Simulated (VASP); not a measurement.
A run of VASP 6.6.1:

Contents of INCAR:

```
SYSTEM = AlN
ALGO = Normal
DIPOL = 0.5 0.5 0.500
EDIFF = 1E-6
ENCUT = 520
GGA = PE
GGA_COMPAT = .False.
IDIPOL = 3
ISIF = 2
ISMEAR = 0
LASPH = .True.
LCHARG = .True.
LDIPOL = .True.
LELF = .True.
LREAL = .False.
LVACPOTAV = .True.
LVHAR = .True.
LWAVE = .False.
NBANDS = 11
NELM = 120
NELMDL = -8
PREC = Accurate
SIGMA = 0.02
```

Contents of KPOINTS:

```
k-points
0
Gamma
  9 9 1
  0 0 0
```

The input POSCAR:

```
AlN
1.0
    2.9310000000      0.0000000000      0.0000000000
   -1.4655000000      2.5383204585      0.0000000000
    0.0000000000      0.0000000000     28.0000000000
Al N
1 1
Direct
    0.3333333333      0.6666666667      0.5076607143
    0.6666666667      0.3333333333      0.4923392857
```

Potentials or basis: VASP PAW PBE potentials, release 64 (Al, N).

Run with:

```console
$ cat potpaw_PBE.64/Al/POTCAR potpaw_PBE.64/N/POTCAR > POTCAR
$ mpirun -np 1 vasp_std > vasp.out
```

Hardware: 1 thread of Intel Xeon 8481C, with other jobs on the host.

Task: How long does it take, and how much memory?

Result: It took 60 s on 1 thread of Intel Xeon 8481C (shared host), peak memory 0.33 GiB. Counts: scf iterations 26, k points 12.
